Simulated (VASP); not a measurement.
Wanted: the native input for a VASP 6.6.1 run.

- Task: relaxation of the atoms
- Functional: PBEsol
- Potentials or basis: VASP PAW PBE potentials, release 64 (Mg, S)
- Cutoff: 520 eV
- k mesh: 6 × 6 × 6
- Occupations: gaussian, width 0.02 eV
- Spin: no spin polarisation
- Dipole correction: no
- Further INCAR settings: ALGO = Normal; EDIFF = 1e-07; IBRION = 2; EDIFFG = -0.002; NSW = 60

The structure of MgS lies in POSCAR:

```
MgS
1.0
    0.0161956878      2.6010274686      2.5848317807
    2.6010274686      0.0161956878      2.5848317807
    2.6172231564      2.6172231564      0.0000000000
Mg S
1 1
Direct
    0.0000000000      0.0000000000      0.0000000000
    0.5000000000      0.5000000000      0.5000000000
```

This cell differs from its parent crystal: strained cell.

These files were run (other wordings do the same):

INCAR

```
SYSTEM = MgS
  ALGO = Normal
  EDIFF = 1E-7
  EDIFFG = -0.002
  ENCUT = 520
  GGA = PS
  GGA_COMPAT = .False.
  IBRION = 2
  ISIF = 2
  ISMEAR = 0
  LASPH = .True.
  LCHARG = .False.
  LREAL = .False.
  LWAVE = .False.
  NELM = 120
  NELMIN = 4
  NSW = 60
  PREC = Accurate
  SIGMA = 0.02
```

KPOINTS

```
k-points
0
Gamma
  6 6 6
  0 0 0
```

Potentials or basis: VASP PAW PBE potentials, release 64 (Mg, S).

Launch:

```sh
$ cat potpaw_PBE.64/Mg/POTCAR potpaw_PBE.64/S/POTCAR > POTCAR
$ mpirun -np 1 vasp_std > vasp.out
```

Results of the run:

```json
{
 "Pressure after relaxing": "-0.6 GPa",
 "Band gap on the k mesh": "2.62 eV (least direct gap 3.58 eV)"
}
```

Caveat: the cell differs from its parent crystal (strained cell); the PAW data sets were made with another functional, which shifts forces and pressure a little.

Run time: 13 s on 1 thread of Intel(R) Xeon(R) Processor (Emerald Rapids), with other jobs on the host, peak memory 0.16 GiB.
